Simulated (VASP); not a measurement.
A run of VASP 6.6.1 is set up as follows.

INCAR

```
SYSTEM = HfB2
PREC = Accurate ; ENCUT = 520
EDIFF = 1E-8 ; ISMEAR = -1
SIGMA = 0.05 ; LREAL = .FALSE.
LASPH = .TRUE. ; NELM = 150
ALGO = Normal ; ISIF = 2
LWAVE = .FALSE. ; LCHARG = .FALSE.
MAGMOM = 0 0 0 0 0 0 0 0 0 ; LORBIT = 11
LSORBIT = .TRUE. ; GGA_COMPAT = .FALSE.
LORBMOM = .TRUE. ; LMAXMIX = 4
GGA = PE ; LEFG = .TRUE.
NBANDS = 29
```

File KPOINTS:

```
regular mesh
0
G
  17 17 13
  0 0 0
```

The input POSCAR:

```
HfB2
1.0
    3.1400000000      0.0000000000      0.0000000000
   -1.5700000000      2.7193197679      0.0000000000
    0.0000000000      0.0000000000      3.4800000000
Hf B
1 2
Direct
    0.0000000000      0.0000000000      0.0000000000
    0.3333333333      0.6666666667      0.5000000000
    0.6666666667      0.3333333333      0.5000000000
```

Potentials or basis: VASP PAW PBE potentials, release 64 (Hf_pv, B).

The run is started by

```sh
$ cat potpaw_PBE.64/Hf_pv/POTCAR potpaw_PBE.64/B/POTCAR > POTCAR
$ mpirun -np 1 vasp_ncl > vasp.out
```

Estimate the pressure.

1.0 GPa.

Predict the net moment.

0.00 μB per cell.

Stress tensor (GPa, compression positive):
```
0.96 0.00 0.00
0.00 0.96 0.00
0.00 0.00 1.09
```

Caveat: without QUAD_EFG the Cq values of the log hold for a quadrupole moment of 1 mb, not for the nuclei.

Cost: the VASP run behind this (3 atoms in its input) needed 6.2 min on one MPI rank of virtual AMD Turin. The host was shared, so the time is rough.
